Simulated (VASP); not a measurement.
# InAs in VASP: further runs

The runs below take InAs through single point, with PBE+D3(BJ).

All numbers are computed with VASP 6.6.1; they aren't measurements. Logs are shortened: lines on timing, memory, paths and dates and some standing lists are left out, and cuts for length are marked.

**1. The cell of the first run**

The cell holds a slab with vacuum, 2 atoms: a = 4.174 Å, b = 4.174 Å, c = 28.000 Å, α = 90.00°, β = 90.00°, γ = 120.00°.

**2. Single point, PBE+D3(BJ)**

INCAR reads:

```
PREC = Accurate
ENCUT = 400
EDIFF = 1E-6
ISMEAR = 0
SIGMA = 0.01
LREAL = F
LASPH = T
NELM = 120
ALGO = Normal
ISIF = 2
LWAVE = F
LCHARG = F
LDIPOL = T
IDIPOL = 3
DIPOL = 0.5 0.5 0.500
GGA = PE
IVDW = 12
NBANDS = 16
GGA_COMPAT = F
NELMDL = -8
```

KPOINTS reads:

```
regular mesh
0
Gamma
  9 9 1
```

POSCAR reads:

```
InAs
1.0
    4.1740000000      0.0000000000      0.0000000000
   -2.0870000000      3.6147900354      0.0000000000
    0.0000000000      0.0000000000     28.0000000000
In As
1 1
Direct
    0.3333333333      0.6666666667      0.5179285714
    0.6666666667      0.3333333333      0.4820714286
```

Potentials or basis: VASP PAW PBE potentials, release 64 (In_d, As).

Launch:

```bash
cat potpaw_PBE.64/In_d/POTCAR potpaw_PBE.64/As/POTCAR > POTCAR
mpirun -np 1 vasp_std > vasp.out
```

OUTCAR:

```text
PREC = Accurate
   ENCUT = 400
   EDIFF = 1E-6
   ISMEAR = 0
   LREAL = F
   LASPH = T
   NELM = 120
   ISIF = 2
   GGA = PE
   IVDW = 12
   NELMDL = -8
 IVDW          = 12

 ion  position               nearest neighbor table
   1  0.333  0.667  0.518-   2 2.61   2 2.61   2 2.61
   2  0.667  0.333  0.482-   1 2.61   1 2.61   1 2.61

  LATTYP: Found a hexagonal cell.
 ALAT       =     4.1740000000
 C/A-ratio  =     6.7081935793

  Lattice vectors:

 A1 = (   4.1740000000,   0.0000000000,   0.0000000000)
 A2 = (  -2.0870000000,   3.6147900354,   0.0000000000)
 A3 = (   0.0000000000,   0.0000000000,  28.0000000000)

Analysis of symmetry for initial positions (statically):
=====================================================================
 Subroutine PRICEL returns:
 Original cell was already a primitive cell.

 Routine SETGRP: Setting up the symmetry group for a
 hexagonal supercell.

 Subroutine GETGRP returns: Found  6 space group operations
 (whereof  6 operations were pure point group operations)
 out of a pool of 24 trial point group operations.

The static configuration has the point symmetry C_3v.

Analysis of symmetry for dynamics (positions and initial velocities):
=====================================================================
 Subroutine PRICEL returns:
 Original cell was already a primitive cell.

 Routine SETGRP: Setting up the symmetry group for a
 hexagonal supercell.

 Subroutine GETGRP returns: Found  6 space group operations
 (whereof  6 operations were pure point group operations)
 out of a pool of 24 trial point group operations.

The dynamic configuration has the point symmetry C_3v.

 Subroutine INISYM returns: Found  6 space group operations
 (whereof  6 operations are pure point group operations),
 and found     1 'primitive' translations

----------------------------------------------------------------------------------------

                                     Primitive cell

  volume of cell :     422.4677

  direct lattice vectors                    reciprocal lattice vectors
     4.174000000  0.000000000  0.000000000     0.239578342  0.138320620  0.000000000
    -2.087000000  3.614790035  0.000000000     0.000000000  0.276641241  0.000000000
     0.000000000  0.000000000 28.000000000     0.000000000  0.000000000  0.035714286

  length of vectors
     4.174000000  4.174000000 28.000000000     0.276641241  0.276641241  0.035714286

  position of ions in fractional coordinates (direct lattice)
     0.333333333  0.666666667  0.517928571
     0.666666667  0.333333333  0.482071429

  ion indices of the primitive-cell ions
   primitive index   ion index
                 1           1
                 2           2

----------------------------------------------------------------------------------------

 KPOINTS: regular mesh

Automatic generation of k-mesh.
 Grid dimensions read from file:
 generate k-points for:    9    9    1

 Generating k-lattice:

  Cartesian coordinates                     Fractional coordinates (reciprocal lattice)
     0.026619816  0.015368958  0.000000000     0.111111111  0.000000000  0.000000000
     0.000000000  0.030737916  0.000000000     0.000000000  0.111111111  0.000000000
     0.000000000  0.000000000  0.035714286     0.000000000  0.000000000  1.000000000

  Length of vectors
     0.030737916  0.030737916  0.035714286

  Shift w.r.t. Gamma in fractional coordinates (k-lattice)
     0.000000000  0.000000000  0.000000000

 Subroutine IBZKPT returns following result:
 ===========================================

 Found     12 irreducible k-points:

 Following reciprocal coordinates:
            Coordinates               Weight
  0.000000  0.000000  0.000000      1.000000
  0.111111  0.000000  0.000000      6.000000
  0.222222  0.000000  0.000000      6.000000
  0.333333  0.000000  0.000000      6.000000
  0.444444  0.000000  0.000000      6.000000
  0.111111  0.111111  0.000000      6.000000
  0.222222  0.111111  0.000000     12.000000
  0.333333  0.111111  0.000000     12.000000
  0.444444  0.111111  0.000000      6.000000
  0.222222  0.222222  0.000000      6.000000
  0.333333  0.222222  0.000000     12.000000
  0.333333  0.333333  0.000000      2.000000
   k-points           NKPTS =     12   k-points in BZ     NKDIM =     12   number of bands    NBANDS=     16
   number of dos      NEDOS =    301   number of ions     NIONS =      2
   total plane-waves  NPLWV = 150528
   dimension x,y,z NGX =    28 NGY =   28 NGZ =  192
   dimension x,y,z NGXF=    56 NGYF=   56 NGZF=  384
   ions per type =               1   1
   NGX,Y,Z   is equivalent  to a cutoff of  11.15, 11.15, 11.40 a.u.
   NGXF,Y,Z  is equivalent  to a cutoff of  22.30, 22.30, 22.80 a.u.
 SYSTEM =  unknown system
   PREC   = accura    normal or accurate (medium, high low for compatibility)
   ISTART =      0    job   : 0-new  1-cont  2-samecut
   ICHARG =      2    charge: 1-file 2-atom 10-const
[... 36 lines left out ...]
   LRPA    =     F    only Hartree local field effects (RPA)
 non-spin polarized calculation
 Gauss-broadening in eV      SIGMA  =   0.01
  energy-cutoff  :      400.00
  volume of cell :      422.47
 maximum number of plane-waves:      7713
 NGX is ok and might be reduce to    28
   NGX = 13   NGY = 13   NGZ = 91

 dipolmoment           0.000000      0.000000      0.000007 electrons x Angstroem

 number of electron      17.9999998 magnetization

 dipolmoment           0.000000      0.000000     -0.119050 electrons x Angstroem

 Free energy of the ion-electron system (eV)
  ---------------------------------------------------
  ext. energy  EPLUGINS =         0.00000000
  ---------------------------------------------------
  free energy    TOTEN  =        -6.73112205 eV

  energy without entropy =       -6.73112205  energy(sigma->0) =       -6.73112205

 E-fermi :  -2.9080     XC(G=0):  -1.6659

 val. band max:       -3.0043598006   @ k =   0.0000   0.0000   0.0000
 cond. band min:      -2.3284851623   @ k =   0.3333   0.3333   0.0000
 fundamental gap:      0.6758746383
 Fermi energy:        -2.9080170399

 k-point     1 :       0.0000    0.0000    0.0000
  band No.  band energies     occupation
      1     -17.4675      2.00000
      2     -17.3939      2.00000
      3     -17.3939      2.00000
      4     -17.2761      2.00000
      5     -17.2761      2.00000
      6     -13.9903      2.00000
[... 8 lines left out ...]
     15       1.8082      0.00000
     16       1.9047      0.00000

 k-point     2 :       0.1111    0.0000    0.0000
  band No.  band energies     occupation
      1     -17.4684      2.00000
      2     -17.4002      2.00000
      3     -17.3932      2.00000
      4     -17.2786      2.00000
      5     -17.2701      2.00000
      6     -13.8797      2.00000
[... 8 lines left out ...]
     15       1.8110      0.00000
     16       1.9687      0.00000

 k-point     3 :       0.2222    0.0000    0.0000
  band No.  band energies     occupation
      1     -17.4806      2.00000
      2     -17.4063      2.00000
      3     -17.3922      2.00000
      4     -17.2843      2.00000
      5     -17.2539      2.00000
      6     -13.5696      2.00000
[... 8 lines left out ...]
     15       2.1900      0.00000
     16       2.4773      0.00000

 k-point     4 :       0.3333    0.0000    0.0000
  band No.  band energies     occupation
      1     -17.5056      2.00000
      2     -17.4018      2.00000
      3     -17.3922      2.00000
      4     -17.2900      2.00000
      5     -17.2342      2.00000
      6     -13.1412      2.00000
[... 8 lines left out ...]
     15       2.8310      0.00000
     16       3.1246      0.00000
[... 96 lines left out ...]
 k-point    10 :       0.2222    0.2222    0.0000
  band No.  band energies     occupation
      1     -17.5107      2.00000
      2     -17.4009      2.00000
      3     -17.3941      2.00000
      4     -17.2860      2.00000
      5     -17.2353      2.00000
      6     -12.9234      2.00000
[... 8 lines left out ...]
     15       2.6523      0.00000
     16       3.3053      0.00000

 k-point    11 :       0.3333    0.2222    0.0000
  band No.  band energies     occupation
      1     -17.5213      2.00000
      2     -17.4009      2.00000
      3     -17.3916      2.00000
      4     -17.2842      2.00000
      5     -17.2321      2.00000
      6     -12.6292      2.00000
[... 8 lines left out ...]
     15       3.4739      0.00000
     16       3.7018      0.00000

 k-point    12 :       0.3333    0.3333    0.0000
  band No.  band energies     occupation
      1     -17.5224      2.00000
      2     -17.4034      2.00000
      3     -17.3893      2.00000
      4     -17.2799      2.00000
      5     -17.2364      2.00000
      6     -12.5196      2.00000
[... 8 lines left out ...]
     15       3.7764      0.00000
     16       4.2010      0.00000

------------------------ aborting loop because EDIFF is reached ----------------------------------------

 vacuum level on the upper side and lower side of the slab       (xc-potential included)        -0.706         0.693

 Edisp (eV)   -0.28828

 E8    (eV) :    -0.1423

  FORCE on cell =-STRESS in cart. coord.  units (eV):
  Direction    XX          YY          ZZ          XY          YZ          ZX
  --------------------------------------------------------------------------------------
  -------------------------------------------------------------------------------------
  Total       0.94825     0.94825    -0.81204     0.00000     0.00000     0.00000
  in kB       3.59617     3.59617    -3.07959     0.00000     0.00000     0.00000
  external pressure =        1.37 kB  Pullay stress =        0.00 kB

 VOLUME and BASIS-vectors are now :
 -----------------------------------------------------------------------------
  energy-cutoff  :      400.00
  volume of cell :      422.47
      direct lattice vectors                 reciprocal lattice vectors
     4.174000000  0.000000000  0.000000000     0.239578342  0.138320620  0.000000000
    -2.087000000  3.614790035  0.000000000     0.000000000  0.276641241  0.000000000
     0.000000000  0.000000000 28.000000000     0.000000000  0.000000000  0.035714286

 POSITION                                       TOTAL-FORCE (eV/Angst)
 -----------------------------------------------------------------------------------
     -0.00000      2.40986     14.50200        -0.000000     -0.000000     -0.791231
      2.08700      1.20493     13.49800         0.000000      0.000000      0.791231
 -----------------------------------------------------------------------------------
    total drift:                               -0.000000     -0.000000     -0.001411

  FREE ENERGIE OF THE ION-ELECTRON SYSTEM (eV)
  ---------------------------------------------------
  free  energy   TOTEN  =        -7.0194033742 eV

  energy  without entropy=       -7.0194033742  energy(sigma->0) =       -7.01940337

 vacuum level on the upper side and lower side of the slab         0.402         1.833
```

Wall time 3.1 min (1 thread of Intel Xeon 8481C, shared host); peak memory 0.4 GiB.

Results:

```
Free energy                : -7.0194 eV
Largest force              : 0.791 eV/Å
Band gap on the k mesh     : 0.68 eV (least direct gap 0.95 eV)
Dispersion energy per atom : -0.144 eV
```

Forces in eV/Å, atoms in the order of the input:
```
In   0.000  0.000 -0.791
As   0.000  0.000  0.791
```

Caveat: semilocal functionals underestimate gaps, and a narrow one can read as zero; spin-orbit coupling is left out, which moves the levels of the heavy elements.

**3. Single point, PBE+D3(BJ)**

This run uses another cell than the first one.

INCAR reads:

```
PREC = Accurate ; ENCUT = 400
EDIFF = 1E-6 ; ISMEAR = 0
SIGMA = 0.01 ; LREAL = F
LASPH = T ; NELM = 120
ALGO = Normal ; ISIF = 2
LWAVE = F ; LCHARG = T
LDIPOL = T ; IDIPOL = 3
DIPOL = 0.5 0.5 0.500 ; GGA = PE
IVDW = 12 ; LELF = T
LVHAR = T ; LVACPOTAV = T
NBANDS = 16 ; GGA_COMPAT = F
NELMDL = -8
```

KPOINTS reads:

```
Automatic mesh
0
Gamma
  9 9 1
```

POSCAR reads:

```
InAs
1.0
    4.2300000000      0.0000000000      0.0000000000
   -2.1150000000      3.6632874580      0.0000000000
    0.0000000000      0.0000000000     28.0000000000
In As
1 1
Direct
    0.3333333333      0.6666666667      0.5025535714
    0.6666666667      0.3333333333      0.4974464286
```

Potentials or basis: VASP PAW PBE potentials, release 64 (In_d, As).

Launch:

```bash
cat potpaw_PBE.64/In_d/POTCAR potpaw_PBE.64/As/POTCAR > POTCAR
mpirun -np 1 vasp_std > vasp.out
```

It took 86 s on 1 thread of Intel Xeon 8481C, shared host; peak memory 0.41 GiB.

It converged, with:

* Free energy: -6.9054 eV
* Largest force: 0.292 eV/Å
* Band gap on the k mesh: 0.34 eV (least direct gap 0.81 eV)
* Dispersion energy per atom: -0.142 eV

Forces on the atoms (eV/Å):
```
In   0.000  0.000  0.292
As   0.000  0.000 -0.292
```

Levels at points of the mesh, in eV from the valence-band top:
| k point | band 6 | band 7 | band 8 | band 9 | band 10 | band 11 | band 12 | band 13 |
| --- | --- | --- | --- | --- | --- | --- | --- | --- |
| (0.00, 0.00, 0.00) | -11.04 | -1.98 | -0.47 | -0.47 | 0.34 | 3.98 | 4.65 | 4.81 |

Caveat: semilocal functionals underestimate gaps, and a narrow one can read as zero; spin-orbit coupling is left out, which moves the levels of the heavy elements.

**4. Single point, PBE+D3(BJ)**

INCAR reads:

```
ALGO = Normal
DIPOL = 0.5 0.5 0.500
EDIFF = 1E-6
ENCUT = 400
GGA = PE
GGA_COMPAT = False
IDIPOL = 3
ISIF = 2
ISMEAR = 0
IVDW = 12
LASPH = True
LCHARG = False
LDIPOL = True
LREAL = False
LWAVE = False
NBANDS = 16
NELM = 120
NELMDL = -8
PREC = Accurate
SIGMA = 0.01
```

KPOINTS reads:

```
k-points
0
Gamma
  9 9 1
```

POSCAR reads:

```
InAs
1.0
    4.1740000000      0.0000000000      0.0000000000
   -2.0870000000      3.6147900354      0.0000000000
    0.0000000000      0.0000000000     28.0000000000
In As
1 1
Direct
    0.3333333333      0.6666666667      0.5025535714
    0.6666666667      0.3333333333      0.4974464286
```

Launch:

```bash
cat potpaw_PBE.64/In_d/POTCAR potpaw_PBE.64/As/POTCAR > POTCAR
mpirun -np 1 vasp_std > vasp.out
```

Run time: 96 s. Hardware: 1 thread of Intel Xeon 8481C, shared host; peak memory 0.4 GiB.

The run converged. Its results:

```yaml
Free_energy: -6.7909 eV
Largest_force: 0.332 eV/Å
Band_gap_on_the_k_mesh: 0.63 eV (least direct gap 1.01 eV)
Dispersion_energy_per_atom: -0.147 eV
```

Forces in eV/Å, atoms in the order of the input:
```
In   0.000  0.000  0.332
As   0.000  0.000 -0.332
```

Levels at points of the mesh, in eV from the valence-band top:
| k point | band 5 | band 6 | band 7 | band 8 | band 9 | band 10 | band 11 | band 12 | band 13 | band 14 |
| --- | --- | --- | --- | --- | --- | --- | --- | --- | --- | --- |
| (0.00, 0.00, 0.00) | -14.35 | -11.14 | -2.07 | -0.39 | -0.39 | 0.63 | 3.98 | 4.65 | 4.95 | 4.95 |

Caveat: semilocal functionals underestimate gaps, and a narrow one can read as zero; spin-orbit coupling is left out, which moves the levels of the heavy elements.

**5. Single point, PBE+D3(BJ)**

This run uses another cell than the first one.

INCAR reads:

```
SYSTEM = InAs
ALGO = Normal
DIPOL = 0.5 0.5 0.500
EDIFF = 1E-6
ENCUT = 400
GGA = PE
GGA_COMPAT = .False.
IDIPOL = 3
ISIF = 2
ISMEAR = 0
IVDW = 12
LASPH = .True.
LCHARG = .False.
LDIPOL = .True.
LREAL = .False.
LWAVE = .False.
NBANDS = 16
NELM = 120
NELMDL = -8
PREC = Accurate
SIGMA = 0.01
```

KPOINTS reads:

```
k-points
0
Gamma
  9 9 1
  0 0 0
```

POSCAR reads:

```
InAs
1.0
    4.2300000000      0.0000000000      0.0000000000
   -2.1150000000      3.6632874580      0.0000000000
    0.0000000000      0.0000000000     28.0000000000
In As
1 1
Direct
    0.3333333333      0.6666666667      0.5179285714
    0.6666666667      0.3333333333      0.4820714286
```

Launch:

```bash
cat potpaw_PBE.64/In_d/POTCAR potpaw_PBE.64/As/POTCAR > POTCAR
mpirun -np 1 vasp_std > vasp.out
```

Wall time 2.1 min (1 thread of Intel Xeon 8481C, shared host); peak memory 0.41 GiB.

It converged, with:

```yaml
Free_energy: -7.0349 eV
Largest_force: 0.911 eV/Å
Band_gap_on_the_k_mesh: 0.73 eV (least direct gap 0.96 eV)
Dispersion_energy_per_atom: -0.140 eV
```

Forces in eV/Å, atoms in the order of the input:
```
In   0.000  0.000 -0.911
As   0.000  0.000  0.911
```

Levels at points of the mesh, in eV from the valence-band top:
```tsv
k point	band 5	band 6	band 7	band 8	band 9	band 10	band 11	band 12	band 13	band 14
(0.00, 0.00, 0.00)	-14.20	-10.80	-3.44	0.00	0.00	0.96	2.13	3.60	4.07	4.69
```

Caveat: semilocal functionals underestimate gaps, and a narrow one can read as zero; spin-orbit coupling is left out, which moves the levels of the heavy elements.

**6. Single point, PBE+D3(BJ)**

INCAR reads:

```
PREC = Accurate
ENCUT = 400
EDIFF = 1E-6
ISMEAR = 0
SIGMA = 0.01
LREAL = F
LASPH = T
NELM = 120
ALGO = Normal
ISIF = 2
LWAVE = F
LCHARG = F
LDIPOL = T
IDIPOL = 3
DIPOL = 0.5 0.5 0.500
GGA = PE
IVDW = 12
NBANDS = 16
GGA_COMPAT = F
NELMDL = -8
```

KPOINTS reads:

```
regular mesh
0
Gamma
  9 9 1
```

POSCAR reads:

```
InAs
1.0
    4.1740000000      0.0000000000      0.0000000000
   -2.0870000000      3.6147900354      0.0000000000
    0.0000000000      0.0000000000     28.0000000000
In As
1 1
Direct
    0.3333333333      0.6666666667      0.5153750000
    0.6666666667      0.3333333333      0.4846250000
```

Potentials or basis: VASP PAW PBE potentials, release 64 (In_d, As).

Launch:

```bash
cat potpaw_PBE.64/In_d/POTCAR potpaw_PBE.64/As/POTCAR > POTCAR
mpirun -np 1 vasp_std > vasp.out
```

Run time: 1.8 min. Hardware: 1 thread of Intel Xeon 8481C, shared host; peak memory 0.41 GiB.

Results (log left out):

```
Free energy                : -7.0919 eV
Largest force              : 0.234 eV/Å
Band gap on the k mesh     : 1.10 eV (least direct gap 1.15 eV)
Dispersion energy per atom : -0.145 eV
```

Forces in eV/Å, atoms in the order of the input:
```
In   0.000  0.000 -0.234
As   0.000  0.000  0.234
```

Levels at points of the mesh, in eV from the valence-band top:
| k point | band 6 | band 7 | band 8 | band 9 | band 10 | band 11 | band 12 | band 13 |
| --- | --- | --- | --- | --- | --- | --- | --- | --- |
| (0.00, 0.00, 0.00) | -10.96 | -3.13 | 0.00 | 0.00 | 1.15 | 2.44 | 3.87 | 4.32 |

Caveat: spin-orbit coupling is left out, which moves the levels of the heavy elements.

**7. The runs side by side**

```tsv
cell	gap on the mesh (eV)	largest force (eV/Å)
a = 4.174, b = 4.174, c = 28.000 Å, angles 90.0, 90.0, 120.0°, 2 atoms, atomic positions A	0.68	0.79
a = 4.230, b = 4.230, c = 28.000 Å, angles 90.0, 90.0, 120.0°, 2 atoms, atomic positions B	0.34	0.29
a = 4.174, b = 4.174, c = 28.000 Å, angles 90.0, 90.0, 120.0°, 2 atoms, atomic positions B	0.63	0.33
a = 4.230, b = 4.230, c = 28.000 Å, angles 90.0, 90.0, 120.0°, 2 atoms, atomic positions A	0.73	0.91
a = 4.174, b = 4.174, c = 28.000 Å, angles 90.0, 90.0, 120.0°, 2 atoms, atomic positions C	1.10	0.23
```

Alike in all rows: task single point; level PBE+D3(BJ); potentials or basis VASP PAW PBE potentials, release 64 (In_d, As); no spin polarisation; k mesh 9 × 9 × 1; cutoff (eV) 400; smearing gaussian 0.01 eV.

Caveats: spin-orbit coupling is left out, which moves the levels of the heavy elements; semilocal functionals underestimate gaps, and a narrow one can read as zero (at least some runs).

Absolute energies hang on the potentials; compare differences alone.
